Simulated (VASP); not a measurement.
# MnO (Cm) in VASP: settings compared

Aim: see how the results for MnO move with the level of theory and the settings. Levels: PBE, r2SCAN. Tasks: single point.

Program: VASP 6.6.1. These are calculated values, not measurements. Logs are shortened: lines on timing, memory, paths and dates and some standing lists are left out, and cuts for length are marked.

## (1) The cell of the first run

It takes space group Cm (No. 8, monoclinic). The conventional cell has a = 6.021 Å, b = 3.479 Å, c = 3.486 Å, α = 90.00°, β = 125.23°, γ = 90.00°. Mn (site symmetry m) has 4 O at 2.13 Å within 2.8 Å. Within 2.8 Å of O (site symmetry m) lie 4 Mn at 2.13 Å.

## (2) Single point, PBE, collinear spin, ferromagnetic start (14.91 Å³/atom)

Contents of INCAR:

```
PREC = Accurate
ENCUT = 520
EDIFF = 1E-6
ISMEAR = -1
SIGMA = 0.05
LREAL = False
LASPH = True
NELM = 150
ALGO = Normal
ISIF = 2
LWAVE = False
LCHARG = True
ISPIN = 2
MAGMOM = 4 0
LORBIT = 11
LMAXMIX = 4
GGA = PE
LELF = True
LVHAR = True
NBANDS = 20
```

Contents of KPOINTS:

```
regular mesh
0
Gamma
  9 9 9
```

Contents of POSCAR:

```
MnO
1.0
    3.0103939679     -1.7395758314      0.0000000000
    3.0103939679      1.7395758314      0.0000000000
   -2.0107452843      0.0000000000      2.8472912409
Mn O
1 1
Direct
    0.5001990000      0.5001990000      0.5006650000
    0.7498025000      0.7498025000      0.2493360000
```

Potentials or basis: VASP PAW PBE potentials, release 64 (Mn_pv, O).

On the command line:

```bash
$ cat potpaw_PBE.64/Mn_pv/POTCAR potpaw_PBE.64/O/POTCAR > POTCAR
$ mpirun -np 1 vasp_std > vasp.out
```

OUTCAR:

```text
PREC = Accurate
   ENCUT = 520
   EDIFF = 1E-6
   ISMEAR = -1
   LREAL = False
   LASPH = True
   NELM = 150
   ISIF = 2
   ISPIN = 2
   LORBIT = 11
   GGA = PE

 ion  position               nearest neighbor table
   1  0.500  0.500  0.501-   2 2.13   2 2.13   2 2.13   2 2.13
   2  0.750  0.750  0.249-   1 2.13   1 2.13   1 2.13   1 2.13

  LATTYP: Found a base centered monoclinic cell.
 ALAT       =     6.0207879358
 B/A-ratio  =     0.5778565364
 C/A-ratio  =     0.5789455757
 COS(beta)  =    -0.5768541066

  Lattice vectors:

 A1 = (   3.0103939679,  -1.7395758314,   0.0000000000)
 A2 = (   3.0103939679,   1.7395758314,   0.0000000000)
 A3 = (  -2.0107452843,   0.0000000000,   2.8472912409)

Analysis of symmetry for initial positions (statically):
=====================================================================
 Subroutine PRICEL returns:
 Original cell was already a primitive cell.

 Routine SETGRP: Setting up the symmetry group for a
 base centered monoclinic supercell.

 Subroutine GETGRP returns: Found  2 space group operations
 (whereof  2 operations were pure point group operations)
 out of a pool of  4 trial point group operations.

The static configuration has the point symmetry C_1h.

Analysis of symmetry for dynamics (positions and initial velocities):
=====================================================================
 Subroutine PRICEL returns:
 Original cell was already a primitive cell.

 Routine SETGRP: Setting up the symmetry group for a
 base centered monoclinic supercell.

 Subroutine GETGRP returns: Found  2 space group operations
 (whereof  2 operations were pure point group operations)
 out of a pool of  4 trial point group operations.

The dynamic configuration has the point symmetry C_1h.

Analysis of structural, dynamic, and magnetic symmetry:
=====================================================================
 Subroutine PRICEL returns:
 Original cell was already a primitive cell.

 Routine SETGRP: Setting up the symmetry group for a
 base centered monoclinic supercell.

 Subroutine GETGRP returns: Found  2 space group operations
 (whereof  2 operations were pure point group operations)
 out of a pool of  4 trial point group operations.

The overall configuration has the point symmetry C_1h.

 Subroutine INISYM returns: Found  2 space group operations
 (whereof  2 operations are pure point group operations),
 and found     1 'primitive' translations

----------------------------------------------------------------------------------------

                                     Primitive cell

  volume of cell :      29.8214

  direct lattice vectors                    reciprocal lattice vectors
     3.010393968 -1.739575831  0.000000000     0.166091218 -0.287426389  0.117292930
     3.010393968  1.739575831  0.000000000     0.166091218  0.287426389  0.117292930
    -2.010745284  0.000000000  2.847291241     0.000000000  0.000000000  0.351210999

  length of vectors
     3.476865818  3.476865818  3.485708538     0.352076488  0.352076488  0.351210999

  position of ions in fractional coordinates (direct lattice)
     0.500199000  0.500199000  0.500665000
     0.749802500  0.749802500  0.249336000

  ion indices of the primitive-cell ions
   primitive index   ion index
                 1           1
                 2           2

----------------------------------------------------------------------------------------

 KPOINTS: regular mesh

Automatic generation of k-mesh.
 Grid dimensions read from file:
 generate k-points for:    9    9    9

 Generating k-lattice:

  Cartesian coordinates                     Fractional coordinates (reciprocal lattice)
     0.018454580 -0.031936265  0.013032548     0.111111111 -0.000000000  0.000000000
     0.018454580  0.031936265  0.013032548    -0.000000000  0.111111111  0.000000000
     0.000000000  0.000000000  0.039023444     0.000000000  0.000000000  0.111111111

  Length of vectors
     0.039119610  0.039119610  0.039023444

  Shift w.r.t. Gamma in fractional coordinates (k-lattice)
     0.000000000  0.000000000  0.000000000

 Subroutine IBZKPT returns following result:
 ===========================================

 Found    205 irreducible k-points:

 Following reciprocal coordinates:
            Coordinates               Weight
  0.000000  0.000000  0.000000      1.000000
  0.111111 -0.000000  0.000000      4.000000
  0.222222  0.000000 -0.000000      4.000000
  0.333333  0.000000  0.000000      4.000000
  0.444444  0.000000 -0.000000      4.000000
  0.111111  0.111111  0.000000      2.000000
[... 16 lines left out ...]
 -0.333333  0.333333  0.000000      2.000000
  0.444444  0.444444  0.000000      2.000000
 [... further k-points ...]
   k-points           NKPTS =    205   k-points in BZ     NKDIM =    205   number of bands    NBANDS=     20
   number of dos      NEDOS =    301   number of ions     NIONS =      2
   total plane-waves  NPLWV =  21952
   dimension x,y,z NGX =    28 NGY =   28 NGZ =   28
   dimension x,y,z NGXF=    56 NGYF=   56 NGZF=   56
   ions per type =               1   1
   NGX,Y,Z   is equivalent  to a cutoff of  13.39, 13.39, 13.35 a.u.
   NGXF,Y,Z  is equivalent  to a cutoff of  26.78, 26.78, 26.71 a.u.
 SYSTEM =  unknown system
   PREC   = accura    normal or accurate (medium, high low for compatibility)
   ISTART =      0    job   : 0-new  1-cont  2-samecut
   ICHARG =      2    charge: 1-file 2-atom 10-const
   ISPIN  =      2    spin polarized calculation?
   LNONCOLLINEAR =      F non collinear calculations
   LSORBIT =      F    spin-orbit coupling
   LASPH  =      T    aspherical Exc in radial PAW
   ENCUT  =  520.0 eV  38.22 Ry    6.18 a.u.   6.46  6.46  6.48*2*pi/ulx,y,z
   NELM   =    150;   NELMIN=  2; NELMDL= -5     # of ELM steps
   EDIFF  = 0.1E-05   stopping-criterion for ELM
   LREAL  =      F    real-space projection
   EDIFFG = 0.1E-04   stopping-criterion for IOM
   NSW    =      0    number of steps for IOM
   IBRION =     -1    ionic relax: 0-MD 1-quasi-New 2-CG
   NFREE  =      0    steps in history (QN), initial steepest desc. (CG)
   ISIF   =      2    stress and relaxation
   ISYM   =      2    0-nonsym 1-usesym 2-fastsym
   POTIM  = 0.5000    time-step for ionic-motion
   TEBEG  =    0.0;   TEEND  =   0.0 temperature during run
   PSTRESS=    0.0 pullay stress
   NELECT =      19.0000    total number of electrons
   NUPDOWN=      -1.0000    fix difference up-down
   EMIN   =  10.00;   EMAX   =-10.00  energy-range for DOS
   EFERMI =   0.00;   METHOD = LEGACY
   ISMEAR =    -1;   SIGMA  =   0.05  broadening in eV -4-tet -1-fermi 0-gaus
   EFERMI_NEDOS =   21; number of points for ismear=-14 and -15
   IALGO  =     38    algorithm
   IMIX   =      4    mixing-type and parameters
     AMIX     =   0.40;   BMIX     =  1.00
     AMIX_MAG =   1.60;   BMIX_MAG =  1.00
  volume/ion in A,a.u.               =      14.91       100.62
  Fermi-wavevector in a.u.,A,eV,Ry     =   1.408693  2.662045 26.999636  1.984417
  Thomas-Fermi vector in A             =   2.530825
   LORBIT       =     11    0 simple, 1 ext, 2 COOP (PROOUT), +10 PAW based schemes
   GGA     = PE    functional components
   LHFCALC =     F    Hartree Fock is set to
   AEXX    =    0.0000 exact exchange contribution
   IVDW    =     0    specifies the selected vdW correction
   LEPSILON=     F    determine dielectric tensor
   LRPA    =     F    only Hartree local field effects (RPA)
 spin polarized calculation
  energy-cutoff  :      520.00
  volume of cell :       29.82
 maximum number of plane-waves:       829
 NGX is ok and might be reduce to    28
   NGX = 13   NGY = 13   NGZ = 13

 number of electron      18.9999994 magnetization       4.9991428

 Free energy of the ion-electron system (eV)
  ---------------------------------------------------
  ext. energy  EPLUGINS =         0.00000000
  ---------------------------------------------------
  free energy    TOTEN  =       -16.36712919 eV

  energy without entropy =      -16.36553325  energy(sigma->0) =      -16.36633122

 E-fermi :   4.4313     XC(G=0):  -9.9953

 val. band max:        4.4175573123   @ k =   0.0000   0.0000   0.0000
 cond. band min:       4.4373149800   @ k =  -0.1111  -0.1111   0.1111
 fundamental gap:      0.0197576678
 Fermi energy:         4.4312944485

 spin component 1

 k-point     1 :       0.0000    0.0000    0.0000
  band No.  band energies     occupation
      1     -45.9373      1.00000
      2     -45.9367      1.00000
      3     -45.9358      1.00000
      4     -14.4971      1.00000
      5      -0.9747      1.00000
      6      -0.9635      1.00000
[... 12 lines left out ...]
     19      20.9710      0.00000
     20      21.1608      0.00000
[... 507 lines left out ...]
 k-point    24 :       0.4444    0.4444    0.0000
  band No.  band energies     occupation
      1     -45.9551      1.00000
      2     -45.9436      1.00000
      3     -45.9430      1.00000
      4     -14.0277      1.00000
      5      -1.8265      1.00000
      6      -0.2163      1.00000
[... 12 lines left out ...]
     19      25.3545      0.00000
     20      28.2238      0.00000

 [... further k-points ...]

 spin component 2

 k-point     1 :       0.0000    0.0000    0.0000
  band No.  band energies     occupation
      1     -41.1593      1.00000
      2     -41.1588      1.00000
      3     -41.1576      1.00000
      4     -14.1111      1.00000
      5       0.3267      1.00000
      6       0.3402      1.00000
[... 12 lines left out ...]
     19      22.4824      0.00000
     20      22.5014      0.00000
[... 507 lines left out ...]
 k-point    24 :       0.4444    0.4444    0.0000
  band No.  band energies     occupation
      1     -41.1839      1.00000
      2     -41.1680      1.00000
      3     -41.1672      1.00000
      4     -13.6556      1.00000
      5      -0.9125      1.00000
      6       0.5350      1.00000
[... 12 lines left out ...]
     19      25.8996      0.00000
     20      29.1238      0.00000

 [... further k-points ...]

------------------------ aborting loop because EDIFF is reached ----------------------------------------

  FORCE on cell =-STRESS in cart. coord.  units (eV):
  Direction    XX          YY          ZZ          XY          YZ          ZX
  --------------------------------------------------------------------------------------
  -------------------------------------------------------------------------------------
  Total       -1.3342714     -1.3375243     -1.3735847      0.0000000      0.0000000      0.0046710
  in kB      -71.6846504    -71.8594163    -73.7967864      0.0000000      0.0000000      0.2509527
  external PRESSURE =     -72.4469510 kB  Pullay stress =       0.0000000 kB

 VOLUME and BASIS-vectors are now :
 -----------------------------------------------------------------------------
  energy-cutoff  :      520.00
  volume of cell :       29.82
      direct lattice vectors                 reciprocal lattice vectors
     3.010393968 -1.739575831  0.000000000     0.166091218 -0.287426389  0.117292930
     3.010393968  1.739575831  0.000000000     0.166091218  0.287426389  0.117292930
    -2.010745284  0.000000000  2.847291241     0.000000000  0.000000000  0.351210999

 POSITION                                       TOTAL-FORCE (eV/Angst)
 -----------------------------------------------------------------------------------
      2.00488      0.00000      1.42554         0.000999      0.000000     -0.001883
      4.01305      0.00000      0.70993        -0.000999      0.000000      0.001883
 -----------------------------------------------------------------------------------
    total drift:                               -0.000027      0.000000      0.000375

  FREE ENERGIE OF THE ION-ELECTRON SYSTEM (eV)
  ---------------------------------------------------
  free  energy   TOTEN  =       -16.3671291927 eV

  energy  without entropy=      -16.3655332519  energy(sigma->0) =      -16.36633122

 total charge

# of ion       s       p       d       tot
------------------------------------------
    1        0.218   6.181   4.908  11.307
    2        1.554   3.406   0.000   4.960
--------------------------------------------------
tot          1.771   9.588   4.908  16.267

 magnetization (x)

# of ion       s       p       d       tot
------------------------------------------
    1        0.037   0.050   4.363   4.450
    2        0.018   0.155   0.000   0.173
--------------------------------------------------
tot          0.055   0.206   4.363   4.623
```

It took 5.6 min on 1 thread of Intel Xeon 8259CL, shared host; peak memory 0.31 GiB.

What came out:

* Free energy: -16.3671 eV
* Pressure: -7.2 GPa
* Net moment: 5.00 μB per cell
* Site moments: Mn +4.45; O +0.17 μB
* Valence electrons inside the program's atomic spheres: Mn 11.31; O 4.96

Forces on the atoms (eV/Å):
```
Mn   0.001  0.000 -0.002
O   -0.001  0.000  0.002
```

Levels at points of the mesh, in eV from the Fermi level:
Spin up:
| k point | band 9 | band 10 | band 11 | band 12 | band 13 | band 14 | band 15 | band 16 |
| --- | --- | --- | --- | --- | --- | --- | --- | --- |
| (0.00, 0.00, 0.00) | -2.63 | -1.31 | -0.02 | -0.02 | -0.01 | 11.57 | 11.64 | 11.64 |
Spin down:
```tsv
k point	band 3	band 4	band 5	band 6	band 7	band 8	band 9	band 10	band 11	band 12
(0.00, 0.00, 0.00)	-45.59	-18.54	-4.10	-4.09	-4.09	0.05	1.71	1.71	3.34	3.34
```

Caveat: the cell stands under tension; a cell with one magnetic atom can't hold antiferromagnetic order, which such compounds often take; semilocal functionals often make such compounds metallic where correlation or magnetic order opens a gap, which also shifts bond lengths.

## (3) Single point, r2SCAN, collinear spin, ferromagnetic start

This run uses another cell than the first one, of 15.20 Å³/atom.

Contents of POSCAR:

```
MnO
1.0
    3.0295689687     -1.7506562310      0.0000000000
    3.0295689687      1.7506562310      0.0000000000
   -2.0235529244      0.0000000000      2.8654273429
Mn O
1 1
Direct
    0.5001990000      0.5001990000      0.5006650000
    0.7498025000      0.7498025000      0.2493360000
```

Contents of INCAR.step1:

```
SYSTEM = MnO
PREC     = Accurate       ! precision mode
ENCUT    = 520            ! plane-wave cutoff, eV
ISMEAR   = -1             ! smearing method
SIGMA    = 0.05           ! smearing width, eV
LREAL    = .FALSE.        ! projectors in reciprocal space
LASPH    = .TRUE.         ! aspherical terms in the spheres
NELM     = 150            ! most SCF steps
ISPIN    = 2              ! spin polarisation
MAGMOM   = 4 0            ! initial moments
LMAXMIX  = 4              ! l up to which the mixer works
NBANDS   = 20             ! bands
GGA      = PE             ! functional
ALGO     = Normal         ! electronic algorithm
EDIFF    = 1E-4           ! SCF threshold, eV
LWAVE    = .TRUE.         ! write WAVECAR
LCHARG   = .FALSE.        ! write CHGCAR
```

Contents of INCAR.step2:

```
SYSTEM = MnO
PREC     = Accurate       ! precision mode
ENCUT    = 520            ! plane-wave cutoff, eV
EDIFF    = 1E-6           ! SCF threshold, eV
ISMEAR   = -1             ! smearing method
SIGMA    = 0.05           ! smearing width, eV
LREAL    = .FALSE.        ! projectors in reciprocal space
LASPH    = .TRUE.         ! aspherical terms in the spheres
NELM     = 150            ! most SCF steps
ALGO     = Normal         ! electronic algorithm
ISIF     = 2              ! what is computed and relaxed
LWAVE    = .FALSE.        ! write WAVECAR
LCHARG   = .FALSE.        ! write CHGCAR
ISPIN    = 2              ! spin polarisation
MAGMOM   = 4 0            ! initial moments
LORBIT   = 11             ! projections on sites
LMAXMIX  = 4              ! l up to which the mixer works
METAGGA  = R2SCAN         ! meta-GGA
LMIXTAU  = .TRUE.       
NBANDS   = 20             ! bands
ISTART   = 1
```

Contents of KPOINTS:

```
regular mesh
0
G
  9 9 9
  0 0 0
```

Potentials or basis: VASP PAW PBE potentials, release 64 (Mn_pv, O).

On the command line:

```bash
$ cat potpaw_PBE.64/Mn_pv/POTCAR potpaw_PBE.64/O/POTCAR > POTCAR
$ cp INCAR.step1 INCAR
$ mpirun -np 1 vasp_std > vasp.out
$ cp INCAR.step2 INCAR
$ mpirun -np 1 vasp_std > vasp.out
```

Wall time 9.8 min (1 thread of Intel Xeon 6975P-C (Granite Rapids), shared host); peak memory 0.32 GiB.

Results (log left out):

```
Free energy                                           : -24.2650 eV
Pressure                                              : -11.0 GPa
Largest force                                         : 0.004 eV/Å
Net moment                                            : 5.00 μB per cell
Site moments                                          : Mn +4.53; O +0.15 μB
Valence electrons inside the program's atomic spheres : Mn 11.28; O 4.99
```

Forces in eV/Å, atoms in the order of the input:
```
Mn   0.001  0.000 -0.004
O   -0.001  0.000  0.004
```

Stress tensor (GPa, compression positive):
```
-10.96   0.00   0.03
  0.00 -10.97   0.00
  0.03   0.00 -11.19
```

Levels at points of the mesh, in eV from the Fermi level:
Spin up:
| k point | band 10 | band 11 | band 12 | band 13 | band 14 | band 15 |
| --- | --- | --- | --- | --- | --- | --- |
| (0.00, 0.00, 0.00) | -0.88 | -0.09 | -0.09 | -0.09 | 12.25 | 12.32 |
Spin down:
| k point | band 3 | band 4 | band 5 | band 6 | band 7 | band 8 | band 9 | band 10 | band 11 | band 12 |
| --- | --- | --- | --- | --- | --- | --- | --- | --- | --- | --- |
| (0.00, 0.00, 0.00) | -46.05 | -19.29 | -3.83 | -3.82 | -3.81 | 0.64 | 3.02 | 3.02 | 4.57 | 4.57 |

Caveat: the cell stands under tension; the PAW data sets were made with another functional, which shifts forces and pressure a little; a cell with one magnetic atom can't hold antiferromagnetic order, which such compounds often take; semilocal functionals often make such compounds metallic where correlation or magnetic order opens a gap, which also shifts bond lengths.
